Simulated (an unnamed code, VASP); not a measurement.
Two plane-wave programs on Sr2TiCl2O2

The input POSCAR:

```
Sr2TiCl2O2
1.0
    0.0000000000      4.0076048300      0.0000000000
    4.0076048300      0.0000000000      0.0000000000
    2.0038029200      2.0038029200     -7.8730545100
Sr Ti O Cl
2 1 2 2
Direct
    0.3922000000      0.3922000000      0.2156000000
    0.6078000000      0.6078000000      0.7844000000
    0.0000000000      0.0000000000      0.0000000000
    0.5000000000      0.0000000000      0.0000000000
    0.0000000000      0.5000000000      0.0000000000
    0.1832000000      0.1832000000      0.6336000000
    0.8168000000      0.8168000000      0.3664000000
```

File INCAR.step1:

```
  PREC = Accurate
  ENCUT = 520
  ISMEAR = -1
  SIGMA = 0.0748
  LREAL = False
  LASPH = True
  NELM = 150
  LMAXMIX = 4
  LDAU = True
  LDAUTYPE = 1
  LDAUL = -1 2 -1 -1
  LDAUU = 0 6.39 0 0
  LDAUJ = 0 0.76 0 0
  NBANDS = 38
  GGA = PE
  ALGO = Normal
  EDIFF = 1E-4
  LWAVE = True
  LCHARG = False
```

Contents of INCAR.step2:

```
  PREC = Accurate
  ENCUT = 520
  EDIFF = 1E-6
  ISMEAR = -1
  SIGMA = 0.0748
  LREAL = False
  LASPH = True
  NELM = 150
  ALGO = Normal
  ISIF = 2
  LWAVE = False
  LCHARG = True
  LMAXMIX = 4
  LDAU = True
  LDAUTYPE = 1
  LDAUL = -1 2 -1 -1
  LDAUU = 0 6.39 0 0
  LDAUJ = 0 0.76 0 0
  LDAUPRINT = 1
  METAGGA = R2SCAN
  LMIXTAU = True
  LELF = True
  LVHAR = True
  NBANDS = 38
  ISTART = 1
```

Contents of KPOINTS:

```
Automatic mesh
0
Gamma
  5 5 5
```

Input for the unnamed code:

```yaml
crystal:
  lattice:
    - [0.0, 4.00760483, 0.0]
    - [4.00760483, 0.0, 0.0]
    - [2.00380292, 2.00380292, -7.87305451]
  atoms:
    - { symbol: Sr, position: [0.3922, 0.3922, 0.2156] }
    - { symbol: Sr, position: [0.6078, 0.6078, 0.7844] }
    - { symbol: Ti, position: [0.0, 0.0, 0.0] }
    - { symbol: O, position: [0.5, 0.0, 0.0] }
    - { symbol: O, position: [0.0, 0.5, 0.0] }
    - { symbol: Cl, position: [0.1832, 0.1832, 0.6336] }
    - { symbol: Cl, position: [0.8168, 0.8168, 0.3664] }
kpoints:
  mp_grid: { grid: [5, 5, 5], shift: [0, 0, 0] }
magnetization:
  spin_polarized: false
scf:
  occupations: { method: fermi_dirac, width: 0.0748 }
  lower_state_search: "off"
  max_iter: 200
hamiltonian:
  pseudopotentials: { kind: paw }
  xc: r2scan
  hubbard:
    projectors: all-electron-ortho-atomic
    sites: [{ species: Ti, l: d, u: 6.39, j: 0.76 }]
basis:
  ecutwfc: 500
  fft_grid_basis: typed
output:
  forces: true
  stress: true
  eigenvalues: true
  bader: true
  populations: true
  elf: true
  write_potential: true
  volumetric_format: npy
  dos:
    e_range: [-12, 8]
    de: 0.05
    projected: { site_lists: { Cl: [Cl], O: [O], Sr: [Sr], Ti: [Ti] } }
checkpoint:
  read: saved_state
```

Alike in both runs: task single point; functional r2SCAN; k mesh 5 × 5 × 5; occupations fermi-dirac, width 0.0748 eV; no spin polarisation; Hubbard terms Ti d U = 6.39 eV, J = 0.76 eV.

|  | VASP | unnamed code |
| --- | --- | --- |
| version | VASP 6.6.1 | unnamed code |
| potentials or method | VASP PAW PBE potentials, release 64 (Sr_sv, Ti_sv, O, Cl), cutoff 520 eV | PAW plane waves |
| valence electrons in the cell | 58 | 58 |

```tsv
	VASP	unnamed code	unnamed code less VASP
pressure (GPa)	4.4	5.8	+1.48
traceless stress, the component that is largest in VASP (GPa)	-6.06	-8.08	-2.020
rms of the force components (eV/Å)	0.167	0.107	-0.0601
```

VASP's potentials were made for PBE, not for r2SCAN. The programs project onto different local orbitals, so the same U acts differently, and such runs can settle in different states. Atom by atom the forces differ by 0.100 eV/Å (rms over components). The unnamed code's warnings: filled band counts differ across k points, negative readings unjudged, structure snapped to symmetry.
